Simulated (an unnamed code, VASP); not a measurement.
**AlRh2: VASP beside the unnamed code**

```
CELL_PARAMETERS angstrom
-0.00007 0.00056 2.74137
4.28546 -0.00089 -0.00016
-0.00072 7.46020 0.00130
ATOMIC_POSITIONS crystal
Al 0.00002 0.50000 0.50001
Al 0.99998 0.99999 0.00000
Rh 0.50000 0.00001 0.33380
Rh 0.50000 0.50002 0.83380
Rh 0.50001 0.49999 0.16620
Rh 0.49999 0.00000 0.66620
```

Change from the starting cell: AlB2 type (P6/mmm, No. 191); cell x2, atoms moved at random (sigma 0.05 Å) and cell strained at random (1.5 %), then relaxed without symmetry.

Alike in both runs: functional PBE; k mesh 8 × 6 × 4; occupations gaussian, width 0.1 eV; no spin polarisation.

The unnamed code relaxed the structure, and its values are those at the end. VASP's run is a single point on that final structure, the one shown.

|  | VASP | unnamed code |
| --- | --- | --- |
| version | VASP 6.6.1 | unnamed code |
| potentials or method | VASP PAW PBE potentials, release 64 (Al, Rh_pv), cutoff 500 eV | scalar-relativistic, plane waves, PAW |
| valence electrons in the cell | 66 | 74 |

VASP gave:

```
gap on the k mesh at the Fermi level (eV) : none
pressure (GPa)                            : 0.0
rms of the force components (eV/Å)        : 0.005
```

Q: Estimate the unnamed code's values.

A: gap on the k mesh at the Fermi level (eV): none; pressure (GPa): 0.0; rms of the force components (eV/Å): 0.006.

A gap of «none» marks a metal or a gap that the smearing closes. VASP's potentials hold 66 valence electrons a cell and the unnamed code's 74, so a difference there can come from the potentials and not from the codes.

How long it took:

|  | VASP | unnamed code |
| --- | --- | --- |
| wall time | not given | 114 s |
| run on | 1 core | 1 thread |
| processor | Intel Xeon 8259CL | Intel Xeon 6975P-C (Granite Rapids) |
| launch command | `mpirun -np 1 vasp_std > vasp.out` | `dft run input.yaml --threads 1 --pin off --max-ram 2560MiB --backend cpu --events-out ev --progress --plain --runs-dir out` |

Each time is that of a single run on a shared host, so it is rough. The unnamed code's time covers its whole relaxation, of 8 steps. The unnamed code was a development build. These times show the scale of the cost.
